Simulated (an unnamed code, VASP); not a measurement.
**Two plane-wave programs on PbSe**

File POSCAR:

```
PbSe
1.0
    0.0000000000      3.1206779849      3.1206779849
    3.1206779849      0.0000000000      3.1206779849
    3.1206779849      3.1206779849      0.0000000000
Pb Se
1 1
Direct
    0.0000000000      0.0000000000      0.0000000000
    0.5000000000      0.5000000000      0.5000000000
```

INCAR.step1

```
SYSTEM = PbSe
ALGO = Normal
EDIFF = 1E-5
ENCUT = 520
GGA = PE
ISIF = 2
ISMEAR = -1
LASPH = .TRUE.
LCHARG = .FALSE.
LREAL = .FALSE.
LWAVE = .TRUE.
NBANDS = 17
NELM = 100
PREC = Accurate
SIGMA = 0.05
```

File INCAR.step2:

```
SYSTEM = PbSe
AEXX = 0.2
AGGAC = 0.81
AGGAX = 0.72
ALDAC = 0.19
ALGO = Normal
EDIFF = 1E-7
ENCUT = 520
GGA = B3
ISIF = 2
ISMEAR = -1
ISTART = 1
LASPH = .TRUE.
LCHARG = .FALSE.
LHFCALC = .TRUE.
LREAL = .FALSE.
LWAVE = .FALSE.
NBANDS = 17
NELM = 100
PREC = Accurate
PRECFOCK = Normal
SIGMA = 0.05
```

The input KPOINTS:

```
k-points
0
G
  4 4 4
  0 0 0
```

The input input.yaml:

```yaml
crystal:
  lattice:
    - [0.0, 3.1206779849, 3.1206779849]
    - [3.1206779849, 0.0, 3.1206779849]
    - [3.1206779849, 3.1206779849, 0.0]
  atoms:
    - { symbol: Pb, position: [0.0, 0.0, 0.0] }
    - { symbol: Se, position: [0.5, 0.5, 0.5] }
hamiltonian:
  xc: b3lyp
  pseudopotentials: { kind: paw }
kpoints:
  mp_grid: { grid: [4, 4, 4] }
scf:
  occupations: { method: fermi_dirac, width: 0.05 }
output:
  forces: true
  stress: true
  eigenvalues: true
```

Alike in both runs: task single point; functional B3LYP; k mesh 4 × 4 × 4; occupations fermi-dirac, width 0.05 eV; no spin polarisation.

|  | VASP | unnamed code |
| --- | --- | --- |
| version | VASP 6.6.1 | unnamed code |
| potentials or method | VASP PAW PBE potentials, release 64 (Pb_d, Se) | unnamed-code PAW |
| plane-wave cutoff (eV) | 520 | 420 |
| valence electrons in the cell | 20 | 30 |

|  | VASP | unnamed code | unnamed code less VASP |
| --- | --- | --- | --- |
| gap on the k mesh at the Fermi level (eV) | 1.44 | 1.40 | -0.041 |
| least direct gap on the mesh (eV) | 1.44 | 1.40 | -0.041 |
| pressure (GPa) | 1.2 | 1.2 | +0.03 |

VASP's potentials were made for PBE, not for B3LYP. The functional is the same, so the differences come from potentials, cutoffs and numerics. VASP's potentials hold 20 valence electrons a cell and the unnamed code's 30, so a difference there can come from the potentials and not from the codes.

The k mesh is coarse, so the values compare programs but aren't converged. Neither program's run includes spin-orbit coupling.

Run times:

|  | VASP | unnamed code |
| --- | --- | --- |
| wall time | not given | 12 s |
| run on | 1 core | 2 threads |
| processor | AMD EPYC 7R43 (Zen 3) | Arm Neoverse V1 |
| launch command | `mpirun -np 1 vasp_std > vasp.out` | `dft run input.yaml --threads 2 --pin off --max-ram 5632MiB --backend cpu --events-out ev --progress --plain --runs-dir out` |

Each time is that of a single run on a shared host, so it is rough. A time includes anything else that the run computed. The unnamed code was a development build. These times show the scale of the cost.
